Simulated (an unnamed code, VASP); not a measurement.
## C4N in VASP and in the unnamed code

```
C N
1.0
     4.31458   -2.38421    0.00000
     4.31458    2.38421    0.00000
     0.00000    0.00000    2.56178
C N
4 1
Direct
  0.76256 0.23744 0.50000
  0.08084 0.08084 0.00000
  0.91916 0.91916 0.00000
  0.23744 0.76256 0.50000
  0.50000 0.50000 0.50000
```

Change from the starting cell: species swapped into the FeCl4 type (Cmmm, No. 65).

Alike in both runs: functional PBE; k mesh 4 × 4 × 6; occupations gaussian, width 0.1 eV; no spin polarisation.

The unnamed code relaxed the structure, and its values are those at the end. VASP's run is a single point on that final structure, the one shown.

|  | VASP | unnamed code |
| --- | --- | --- |
| version | VASP 6.6.1 | unnamed code |
| potentials or method | VASP PAW PBE potentials, release 64 (C_h, N_h) | scalar-relativistic, plane waves, PAW |
| plane-wave cutoff (eV) | 1330 | 420 |
| valence electrons in the cell | 21 | 21 |

```tsv
	VASP	unnamed code	unnamed code less VASP
gap on the k mesh at the Fermi level (eV)	none	none	-
pressure (GPa)	-0.2	0.0	+0.25
rms of the force components (eV/Å)	0.012	0.002	-0.0099
```

A gap of «none» marks a metal or a gap that the smearing closes.

The k mesh is coarse, so the values compare programs but aren't converged.

Time and hardware:

|  | VASP | unnamed code |
| --- | --- | --- |
| wall time | not given | 45 s |
| run on | 1 core | 1 thread |
| processor | Intel Xeon Platinum 8375C (Ice Lake) | Intel Xeon Platinum 8488C (Sapphire Rapids) |
| launch command | `mpirun -np 1 vasp_std > vasp.out` | `dft run input.yaml --threads 1 --pin off --max-ram 2560MiB --backend cpu --events-out ev --progress --plain --runs-dir out` |

Each run was timed once on a shared host, so it is rough. The unnamed code's time covers its whole relaxation, of 37 steps. The unnamed code was a development build.
